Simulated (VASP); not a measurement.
Write the native input for VASP 6.6.1 that does the following.

* Task: single point
* Functional: PBEsol
* Potentials or basis: VASP PAW PBE potentials, release 64 (Mn_pv, Si)
* Cutoff: 520 eV
* k mesh: 8 × 8 × 8
* Occupations: gaussian, width 0.1 eV
* Spin: collinear spin, ferromagnetic start
* Starting moments: [1.0, 1.0, 1.0, 1.0, 0.0, 0.0, 0.0, 0.0] μB
* Dipole correction: no
* Further INCAR settings: ALGO = Normal; EDIFF = 1e-06; NBANDS = 48

The structure of MnSi lies in POSCAR:

```
MnSi
1.0
    4.5584644191      0.0000000000      0.0000000000
    0.0000000000      4.5584644191      0.0000000000
    0.0000000000      0.0000000000      4.5584644191
Mn Si
4 4
Direct
    0.1352002128      0.1352002128      0.1352002128
    0.3647997872      0.8647997872      0.6352002128
    0.6352002128      0.3647997872      0.8647997872
    0.8647997872      0.6352002128      0.3647997872
    0.8445884680      0.8445884680      0.8445884680
    0.6554115320      0.1554115320      0.3445884680
    0.3445884680      0.6554115320      0.1554115320
    0.1554115320      0.3445884680      0.6554115320
```

One way to write it, as run:

INCAR

```
SYSTEM = MnSi
ALGO = Normal
EDIFF = 1E-6
ENCUT = 520
GGA = PS
ISIF = 2
ISMEAR = 0
ISPIN = 2
LASPH = .True.
LCHARG = .False.
LMAXMIX = 4
LORBIT = 11
LREAL = .False.
LWAVE = .False.
MAGMOM = 1 1 1 1 0 0 0 0
NBANDS = 48
NELM = 150
PREC = Accurate
SIGMA = 0.1
```

KPOINTS

```
k-points
0
Gamma
  8 8 8
  0 0 0
```

Potentials or basis: VASP PAW PBE potentials, release 64 (Mn_pv, Si).

Launch:

```sh
$ cat potpaw_PBE.64/Mn_pv/POTCAR potpaw_PBE.64/Si/POTCAR > POTCAR
$ mpirun -np 1 vasp_std > vasp.out
```

It gave:

- Pressure: -11.3 GPa
- Largest force: 0.017 eV/Å
- Net moment: 3.94 μB per cell
- Site moments: Mn +1.04; Si -0.05 μB
- Valence electrons inside the program's atomic spheres: Mn 11.98; Si 1.63

Caveat: the cell stands under tension; the PAW data sets were made with another functional, which shifts forces and pressure a little.

Run time: 8.8 min on 1 thread of Intel Xeon 8481C, on a shared host, peak memory 0.42 GiB.
